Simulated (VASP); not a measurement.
Set up this calculation in VASP 6.6.1, as the native input.

| Quantity | Value |
| --- | --- |
| Task | single point |
| Functional | PBE |
| Potentials or basis | VASP PAW PBE potentials, release 64 (Ag, Cl) |
| Cutoff | 500 eV |
| k mesh | 8 × 8 × 8 |
| Occupations | gaussian, width 0.01 eV |
| Spin | no spin polarisation |
| Dipole correction | no |
| Further INCAR settings | ALGO = Normal; EDIFF = 1e-06; NBANDS = 16 |

The structure of AgCl lies in POSCAR:

```
AgCl
1.0
    0.0000000000      2.7731838126      2.7731838126
    2.7731838126      0.0000000000      2.7731838126
    2.7731838126      2.7731838126      0.0000000000
Ag Cl
1 1
Direct
    0.0000000000      0.0000000000      0.0000000000
    0.5000000000      0.5000000000      0.5000000000
```

These files were run (other wordings do the same):

INCAR

```
SYSTEM = AgCl
PREC = Accurate ; ENCUT = 500
EDIFF = 1E-6 ; ISMEAR = 0
SIGMA = 0.01 ; LREAL = .FALSE.
LASPH = .TRUE. ; NELM = 120
ALGO = Normal ; ISIF = 2
LWAVE = .FALSE. ; LCHARG = .FALSE.
GGA = PE ; NBANDS = 16
GGA_COMPAT = .FALSE.
```

KPOINTS

```
regular mesh
0
G
  8 8 8
  0 0 0
```

Potentials or basis: VASP PAW PBE potentials, release 64 (Ag, Cl).

Command:

```console
$ cat potpaw_PBE.64/Ag/POTCAR potpaw_PBE.64/Cl/POTCAR > POTCAR
$ mpirun -np 1 vasp_std > vasp.out
```

Results of the run:

```yaml
Pressure: 1.5 GPa
Band_gap_on_the_k_mesh: 0.91 eV (least direct gap 3.18 eV)
```

Run time: 38 s on 1 thread of Intel Xeon 8259CL, on a shared host, peak memory 0.17 GiB.
